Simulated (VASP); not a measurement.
Crystal: GaSb3.

```
Ga Sb
1.0
     5.13000    0.00000    0.00000
     0.00000    5.13000    0.00000
     0.00000    0.00000    5.13000
Ga Sb
1 3
Direct
  0.00000 0.00000 0.00000
  0.50000 0.00000 0.00000
  0.00000 0.00000 0.50000
  0.00000 0.50000 0.00000
```

- Program: VASP 6.6.1
- Task: relaxation of cell and atoms
- Functional: PBE
- Potentials or basis: VASP PAW PBE potentials, release 64 (Ga_d, Sb)
- Cutoff: 500 eV
- k mesh: 5 × 5 × 5
- Occupations: gaussian, width 0.02 eV
- Spin: no spin polarisation

At the start: pressure 6.5 GPa; volume 33.75 Å³/atom.

Q: How do energy, volume and symmetry change on relaxing?

A: Over 3 steps the energy falls by 98.3 meV/atom and the volume is 39.22 Å³/atom (+16.2 %); space group Pm-3m (No. 221, to 0.1 Å) before and after.

The path:
```tsv
step	energy change (eV)	largest force (eV/Å)	pressure (GPa)	volume (Å³)
1	0.0000	0.0000	6.53	135.01
2	-0.3683	0.0000	-1.19	163.73
3	-0.3933	0.0000	0.07	156.87
```

Final structure:
```
Ga Sb
1.0
     5.39320    0.00000    0.00000
     0.00000    5.39320    0.00000
     0.00000    0.00000    5.39320
Ga Sb
1 3
Direct
  0.00000 0.00000 0.00000
  0.50000 0.00000 0.00000
  0.00000 0.00000 0.50000
  0.00000 0.50000 0.00000
```

Caveat: the volume moved by over 15 % at a fixed basis, so the end points are rough.

The PBE cell relaxation behind this (4 atoms in its input) needed 78 s of wall time on one MPI rank of Intel Xeon 8481C. Launch command: `mpirun -np 1 vasp_std > vasp.out`. The host was shared, so the time is rough.
